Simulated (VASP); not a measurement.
Input of a VASP 6.6.1 run:

File POSCAR:

```
GaSe
1.0
    3.8150704367      0.0000000000      0.0000000000
   -1.9075352183      3.3039479154      0.0000000000
    0.0000000000      0.0000000000     18.2131423169
Ga Se
4 4
Direct
    0.3333333333      0.6666666667      0.1822317988
    0.6666666667      0.3333333333      0.6822317988
    0.3333333333      0.6666666667      0.3177682012
    0.6666666667      0.3333333333      0.8177682012
    0.3333333333      0.6666666667      0.6178939399
    0.6666666667      0.3333333333      0.1178939399
    0.3333333333      0.6666666667      0.8821060601
    0.6666666667      0.3333333333      0.3821060601
```

Contents of INCAR.step1:

```
SYSTEM = GaSe
PREC     = Accurate       ! precision mode
ENCUT    = 550            ! plane-wave cutoff, eV
ISMEAR   = 0              ! smearing method
SIGMA    = 0.02           ! smearing width, eV
LREAL    = .FALSE.        ! projectors in reciprocal space
LASPH    = .TRUE.         ! aspherical terms in the spheres
NELM     = 120            ! most SCF steps
NBANDS   = 48             ! bands
GGA      = PE             ! functional
ALGO     = Normal         ! electronic algorithm
EDIFF    = 1E-5           ! SCF threshold, eV
LWAVE    = .TRUE.         ! write WAVECAR
LCHARG   = .FALSE.        ! write CHGCAR
GGA_COMPAT= .FALSE.
```

The input INCAR.step2:

```
SYSTEM = GaSe
PREC     = Accurate       ! precision mode
ENCUT    = 550            ! plane-wave cutoff, eV
EDIFF    = 1E-6           ! SCF threshold, eV
ISMEAR   = 0              ! smearing method
SIGMA    = 0.02           ! smearing width, eV
LREAL    = .FALSE.        ! projectors in reciprocal space
LASPH    = .TRUE.         ! aspherical terms in the spheres
NELM     = 120            ! most SCF steps
ALGO     = Normal         ! electronic algorithm
ISIF     = 2              ! what is computed and relaxed
LWAVE    = .FALSE.        ! write WAVECAR
LCHARG   = .FALSE.        ! write CHGCAR
METAGGA  = R2SCAN         ! meta-GGA
LMIXTAU  = .TRUE.       
NBANDS   = 48             ! bands
ISTART   = 1            
GGA_COMPAT= .FALSE.
```

File KPOINTS:

```
Automatic mesh
0
G
  12 12 2
  0 0 0
```

Potentials or basis: VASP PAW PBE potentials, release 64 (Ga_d, Se).

Run with:

```sh
$ cat potpaw_PBE.64/Ga_d/POTCAR potpaw_PBE.64/Se/POTCAR > POTCAR
$ cp INCAR.step1 INCAR
$ mpirun -np 1 vasp_std > vasp.out
$ cp INCAR.step2 INCAR
$ mpirun -np 1 vasp_std > vasp.out
```

Question: Estimate the largest force.

Answer: 0.263 eV/Å.

Question: What does it give for the band gap on the k mesh?

Answer: 1.78 eV (least direct gap 1.80 eV).

Question: What does it give for the pressure?

Answer: -1.9 GPa.

Forces in eV/Å, atoms in the order of the input:
```
Ga   0.000  0.000 -0.083
Ga   0.000  0.000 -0.083
Ga   0.000  0.000  0.083
Ga   0.000  0.000  0.083
Se   0.000  0.000  0.263
Se   0.000  0.000  0.263
Se   0.000  0.000 -0.263
Se   0.000  0.000 -0.263
```

Caveat: the PAW data sets were made with another functional, which shifts forces and pressure a little. r2SCAN opens gaps a little over a GGA but as a rule still falls short of measured ones.

The r2SCAN single point behind this (8 atoms in its input) needed 19 min on one MPI rank of AMD EPYC 9R45 (Zen 5). The host was shared, so the time is rough.
